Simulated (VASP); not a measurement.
# Ge (P4_32_12) in VASP: single point with PBEsol

Aim: the single point of Ge with PBEsol.

Everything below comes from runs of VASP 6.6.1. Logs are shortened: lines on timing, memory, paths and dates and some standing lists are left out, and cuts for length are marked.

## Step 1: The cell of the first run

Symmetry: P4_32_12, No. 96, tetragonal system. Conventional cell: a = 5.926 Å, b = 5.926 Å, c = 6.966 Å, α = 90.00°, β = 90.00°, γ = 90.00°. Ge (site symmetry 2) has 4 Ge at 2.48 to 2.49 Å within 3.3 Å. Within 3.3 Å of Ge (site symmetry 1) lie 4 Ge at 2.48 to 2.51 Å.

## Step 2: Single point, PBEsol

File INCAR:

```
PREC     = Accurate       # precision mode
ENCUT    = 520            # plane-wave cutoff, eV
EDIFF    = 1E-6           # SCF threshold, eV
ISMEAR   = 0              # smearing method
SIGMA    = 0.05           # smearing width, eV
LREAL    = False          # projectors in reciprocal space
LASPH    = True           # aspherical terms in the spheres
NELM     = 100            # most SCF steps
ALGO     = Normal         # electronic algorithm
ISIF     = 2              # what is computed and relaxed
LWAVE    = False          # write WAVECAR
LCHARG   = False          # write CHGCAR
GGA      = PS             # functional
NBANDS   = 96             # bands
```

File KPOINTS:

```
regular mesh
0
Gamma
  4 4 4
```

File POSCAR:

```
Ge
1.0
    5.9262002496      0.0000000000      0.0000000000
    0.0000000000      5.9262002496      0.0000000000
    0.0000000000      0.0000000000      6.9662509041
Ge
12
Direct
    0.0888774020      0.0888774020      0.0000000000
    0.4111225980      0.5888774020      0.7500000000
    0.9111225980      0.9111225980      0.5000000000
    0.5888774020      0.4111225980      0.2500000000
    0.1719125250      0.3695971252      0.2570490733
    0.1304028748      0.6719125250      0.0070490733
    0.8280874750      0.6304028748      0.7570490733
    0.8695971252      0.3280874750      0.5070490733
    0.6719125250      0.1304028748      0.9929509267
    0.6304028748      0.8280874750      0.2429509267
    0.3280874750      0.8695971252      0.4929509267
    0.3695971252      0.1719125250      0.7429509267
```

Potentials or basis: VASP PAW PBE potentials, release 64 (Ge_d).

On the command line:

```
cat potpaw_PBE.64/Ge_d/POTCAR > POTCAR
mpirun -np 1 vasp_std > vasp.out
```

OUTCAR:

```text
PREC = Accurate
   ENCUT = 520
   EDIFF = 1E-6
   ISMEAR = 0
   LREAL = False
   LASPH = True
   NELM = 100
   ISIF = 2
   GGA = PS

 ion  position               nearest neighbor table
   1  0.089  0.089  0.000-   6 2.48   9 2.48   5 2.49  12 2.49
   2  0.411  0.589  0.750-   7 2.48  12 2.48  11 2.49   6 2.49
   3  0.911  0.911  0.500-   8 2.48  11 2.48  10 2.49   7 2.49
   4  0.589  0.411  0.250-   5 2.48  10 2.48   9 2.49   8 2.49
   5  0.172  0.370  0.257-   4 2.48   1 2.49   6 2.51   8 2.51
   6  0.130  0.672  0.007-   1 2.48   2 2.49   5 2.51   7 2.51
   7  0.828  0.630  0.757-   2 2.48   3 2.49   6 2.51   8 2.51
   8  0.870  0.328  0.507-   3 2.48   4 2.49   5 2.51   7 2.51
   9  0.672  0.130  0.993-   1 2.48   4 2.49  10 2.51  12 2.51
  10  0.630  0.828  0.243-   4 2.48   3 2.49   9 2.51  11 2.51
  11  0.328  0.870  0.493-   3 2.48   2 2.49  10 2.51  12 2.51
  12  0.370  0.172  0.743-   2 2.48   1 2.49   9 2.51  11 2.51

  LATTYP: Found a simple tetragonal cell.
 ALAT       =     5.9262002496
 C/A-ratio  =     1.1755004237

  Lattice vectors:

 A1 = (   5.9262002496,   0.0000000000,   0.0000000000)
 A2 = (   0.0000000000,   5.9262002496,   0.0000000000)
 A3 = (   0.0000000000,   0.0000000000,   6.9662509041)

Analysis of symmetry for initial positions (statically):
=====================================================================
 Subroutine PRICEL returns:
 Original cell was already a primitive cell.

 Routine SETGRP: Setting up the symmetry group for a
 simple tetragonal supercell.

 Subroutine GETGRP returns: Found  8 space group operations
 (whereof  2 operations were pure point group operations)
 out of a pool of 16 trial point group operations.

The static configuration has the point symmetry C_2 .
 The point group associated with its full space group is D_4 .

Analysis of symmetry for dynamics (positions and initial velocities):
=====================================================================
 Subroutine PRICEL returns:
 Original cell was already a primitive cell.

 Routine SETGRP: Setting up the symmetry group for a
 simple tetragonal supercell.

 Subroutine GETGRP returns: Found  8 space group operations
 (whereof  2 operations were pure point group operations)
 out of a pool of 16 trial point group operations.

The dynamic configuration has the point symmetry C_2 .
 The point group associated with its full space group is D_4 .

 Subroutine INISYM returns: Found  8 space group operations
 (whereof  2 operations are pure point group operations),
 and found     1 'primitive' translations

----------------------------------------------------------------------------------------

                                     Primitive cell

  volume of cell :     244.6537

  direct lattice vectors                    reciprocal lattice vectors
     5.926200250  0.000000000  0.000000000     0.168742189  0.000000000  0.000000000
     0.000000000  5.926200250  0.000000000     0.000000000  0.168742189  0.000000000
     0.000000000  0.000000000  6.966250904     0.000000000  0.000000000  0.143549237

  length of vectors
     5.926200250  5.926200250  6.966250904     0.168742189  0.168742189  0.143549237

  position of ions in fractional coordinates (direct lattice)
     0.088877402  0.088877402  0.000000000
     0.411122598  0.588877402  0.750000000
     0.911122598  0.911122598  0.500000000
     0.588877402  0.411122598  0.250000000
     0.171912525  0.369597125  0.257049073
     0.130402875  0.671912525  0.007049073
     0.828087475  0.630402875  0.757049073
     0.869597125  0.328087475  0.507049073
     0.671912525  0.130402875  0.992950927
     0.630402875  0.828087475  0.242950927
     0.328087475  0.869597125  0.492950927
     0.369597125  0.171912525  0.742950927

  ion indices of the primitive-cell ions
   primitive index   ion index
                 1           1
                 2           2
                 3           3
                 4           4
                 5           5
                 6           6
                 7           7
                 8           8
                 9           9
                10          10
                11          11
                12          12

----------------------------------------------------------------------------------------

 KPOINTS: regular mesh

Automatic generation of k-mesh.
 Grid dimensions read from file:
 generate k-points for:    4    4    4

 Generating k-lattice:

  Cartesian coordinates                     Fractional coordinates (reciprocal lattice)
     0.042185547  0.000000000  0.000000000     0.250000000  0.000000000  0.000000000
     0.000000000  0.042185547  0.000000000     0.000000000  0.250000000  0.000000000
     0.000000000  0.000000000  0.035887309     0.000000000  0.000000000  0.250000000

  Length of vectors
     0.042185547  0.042185547  0.035887309

  Shift w.r.t. Gamma in fractional coordinates (k-lattice)
     0.000000000  0.000000000  0.000000000

 Subroutine IBZKPT returns following result:
 ===========================================

 Found     18 irreducible k-points:

 Following reciprocal coordinates:
            Coordinates               Weight
  0.000000  0.000000  0.000000      1.000000
  0.250000  0.000000  0.000000      4.000000
  0.500000  0.000000  0.000000      2.000000
  0.250000  0.250000  0.000000      4.000000
  0.500000  0.250000  0.000000      4.000000
  0.500000  0.500000  0.000000      1.000000
[... 10 lines left out ...]
  0.500000  0.250000  0.500000      4.000000
  0.500000  0.500000  0.500000      1.000000
   k-points           NKPTS =     18   k-points in BZ     NKDIM =     18   number of bands    NBANDS=     96
   number of dos      NEDOS =    301   number of ions     NIONS =     12
   total plane-waves  NPLWV = 124416
   dimension x,y,z NGX =    48 NGY =   48 NGZ =   54
   dimension x,y,z NGXF=    96 NGYF=   96 NGZF=  108
   ions per type =              12
   NGX,Y,Z   is equivalent  to a cutoff of  13.47, 13.47, 12.89 a.u.
   NGXF,Y,Z  is equivalent  to a cutoff of  26.93, 26.93, 25.77 a.u.
 SYSTEM =  unknown system
   PREC   = accura    normal or accurate (medium, high low for compatibility)
   ISTART =      0    job   : 0-new  1-cont  2-samecut
   ICHARG =      2    charge: 1-file 2-atom 10-const
   ISPIN  =      1    spin polarized calculation?
   LNONCOLLINEAR =      F non collinear calculations
   LSORBIT =      F    spin-orbit coupling
   LASPH  =      T    aspherical Exc in radial PAW
   ENCUT  =  520.0 eV  38.22 Ry    6.18 a.u.  11.02 11.02 12.95*2*pi/ulx,y,z
   NELM   =    100;   NELMIN=  2; NELMDL= -5     # of ELM steps
   EDIFF  = 0.1E-05   stopping-criterion for ELM
   LREAL  =      F    real-space projection
   EDIFFG = 0.1E-04   stopping-criterion for IOM
   NSW    =      0    number of steps for IOM
   IBRION =     -1    ionic relax: 0-MD 1-quasi-New 2-CG
   NFREE  =      0    steps in history (QN), initial steepest desc. (CG)
   ISIF   =      2    stress and relaxation
   ISYM   =      2    0-nonsym 1-usesym 2-fastsym
   POTIM  = 0.5000    time-step for ionic-motion
   TEBEG  =    0.0;   TEEND  =   0.0 temperature during run
   PSTRESS=    0.0 pullay stress
   NELECT =     168.0000    total number of electrons
   NUPDOWN=      -1.0000    fix difference up-down
   EMIN   =  10.00;   EMAX   =-10.00  energy-range for DOS
   EFERMI =   0.00;   METHOD = LEGACY
   ISMEAR =     0;   SIGMA  =   0.05  broadening in eV -4-tet -1-fermi 0-gaus
   EFERMI_NEDOS =   21; number of points for ismear=-14 and -15
   IALGO  =     38    algorithm
   IMIX   =      4    mixing-type and parameters
     AMIX     =   0.40;   BMIX     =  1.00
     AMIX_MAG =   1.60;   BMIX_MAG =  1.00
  volume/ion in A,a.u.               =      20.39       137.58
  Fermi-wavevector in a.u.,A,eV,Ry     =   1.444311  2.729352 28.382213  2.086034
  Thomas-Fermi vector in A             =   2.562620
   LORBIT       =      0    0 simple, 1 ext, 2 COOP (PROOUT), +10 PAW based schemes
   GGA     = PS    functional components
   LHFCALC =     F    Hartree Fock is set to
   AEXX    =    0.0000 exact exchange contribution
   IVDW    =     0    specifies the selected vdW correction
   LEPSILON=     F    determine dielectric tensor
   LRPA    =     F    only Hartree local field effects (RPA)
 non-spin polarized calculation
 Gauss-broadening in eV      SIGMA  =   0.05
  energy-cutoff  :      520.00
  volume of cell :      244.65
 maximum number of plane-waves:      6640
 NGX is ok and might be reduce to    48

 number of electron     167.9999939 magnetization

 Free energy of the ion-electron system (eV)
  ---------------------------------------------------
  ext. energy  EPLUGINS =         0.00000000
  ---------------------------------------------------
  free energy    TOTEN  =       -57.95233244 eV

  energy without entropy =      -57.95233244  energy(sigma->0) =      -57.95233244

 E-fermi :   5.3956     XC(G=0): -10.8387

 val. band max:        5.1600749027   @ k =   0.5000   0.5000   0.0000
 cond. band min:       5.9489685401   @ k =   0.5000   0.0000   0.5000
 fundamental gap:      0.7888936374
 Fermi energy:         5.3956099248

 k-point     1 :       0.0000    0.0000    0.0000
  band No.  band energies     occupation
      1     -19.0579      2.00000
      2     -19.0305      2.00000
      3     -19.0305      2.00000
      4     -19.0127      2.00000
      5     -19.0127      2.00000
      6     -19.0123      2.00000
[... 88 lines left out ...]
     95      10.0717      0.00000
     96      10.0717      0.00000

 k-point     2 :       0.2500    0.0000    0.0000
  band No.  band energies     occupation
      1     -19.0512      2.00000
      2     -19.0333      2.00000
      3     -19.0277      2.00000
      4     -19.0212      2.00000
      5     -19.0129      2.00000
      6     -19.0122      2.00000
[... 1672 lines left out ...]
     95       9.3152      0.00000
     96       9.3152      0.00000

------------------------ aborting loop because EDIFF is reached ----------------------------------------

  FORCE on cell =-STRESS in cart. coord.  units (eV):
  Direction    XX          YY          ZZ          XY          YZ          ZX
  --------------------------------------------------------------------------------------
  -------------------------------------------------------------------------------------
  Total       -0.0256953     -0.0256953     -0.0758466      0.0000000     -0.0000000      0.0000000
  in kB       -0.1682725     -0.1682725     -0.4967010      0.0000000     -0.0000000      0.0000000
  external PRESSURE =      -0.2777487 kB  Pullay stress =       0.0000000 kB

 VOLUME and BASIS-vectors are now :
 -----------------------------------------------------------------------------
  energy-cutoff  :      520.00
  volume of cell :      244.65
      direct lattice vectors                 reciprocal lattice vectors
     5.926200250  0.000000000  0.000000000     0.168742189  0.000000000  0.000000000
     0.000000000  5.926200250  0.000000000     0.000000000  0.168742189  0.000000000
     0.000000000  0.000000000  6.966250904     0.000000000  0.000000000  0.143549237

 POSITION                                       TOTAL-FORCE (eV/Angst)
 -----------------------------------------------------------------------------------
      0.52671      0.52671      0.00000         0.051700      0.051700      0.000000
      2.43639      3.48981      5.22469        -0.051700      0.051700     -0.000000
      5.39949      5.39949      3.48313        -0.051700     -0.051700      0.000000
      3.48981      2.43639      1.74156         0.051700     -0.051700     -0.000000
      1.01879      2.19031      1.79067        -0.035326     -0.031988     -0.043946
      0.77279      3.98189      0.04911         0.031988     -0.035326     -0.043946
      4.90741      3.73589      5.27379         0.035326      0.031988     -0.043946
      5.15341      1.94431      3.53223        -0.031988      0.035326     -0.043946
      3.98189      0.77279      6.91715        -0.035326      0.031988      0.043946
      3.73589      4.90741      1.69246         0.031988      0.035326      0.043946
      1.94431      5.15341      3.43402         0.035326     -0.031988      0.043946
      2.19031      1.01879      5.17558        -0.031988     -0.035326      0.043946
 -----------------------------------------------------------------------------------
    total drift:                               -0.000000      0.000000      0.000000

  FREE ENERGIE OF THE ION-ELECTRON SYSTEM (eV)
  ---------------------------------------------------
  free  energy   TOTEN  =       -57.9523324408 eV

  energy  without entropy=      -57.9523324408  energy(sigma->0) =      -57.95233244
```

Run time: 14 min. Hardware: 1 thread of Intel Xeon 8481C, shared host; peak memory 0.48 GiB.

Results:

| Quantity | Value |
| --- | --- |
| Free energy | -57.9523 eV |
| Pressure | 0.0 GPa |
| Largest force | 0.073 eV/Å |
| Band gap on the k mesh | 0.79 eV (least direct gap 1.17 eV) |

Forces in eV/Å, atoms in the order of the input:
```
Ge   0.052  0.052  0.000
Ge  -0.052  0.052  0.000
Ge  -0.052 -0.052  0.000
Ge   0.052 -0.052  0.000
Ge  -0.035 -0.032 -0.044
Ge   0.032 -0.035 -0.044
Ge   0.035  0.032 -0.044
Ge  -0.032  0.035 -0.044
Ge  -0.035  0.032  0.044
Ge   0.032  0.035  0.044
Ge   0.035 -0.032  0.044
Ge  -0.032 -0.035  0.044
```

Caveat: the PAW data sets were made with another functional, which shifts forces and pressure a little. A k mesh can miss the band edges.
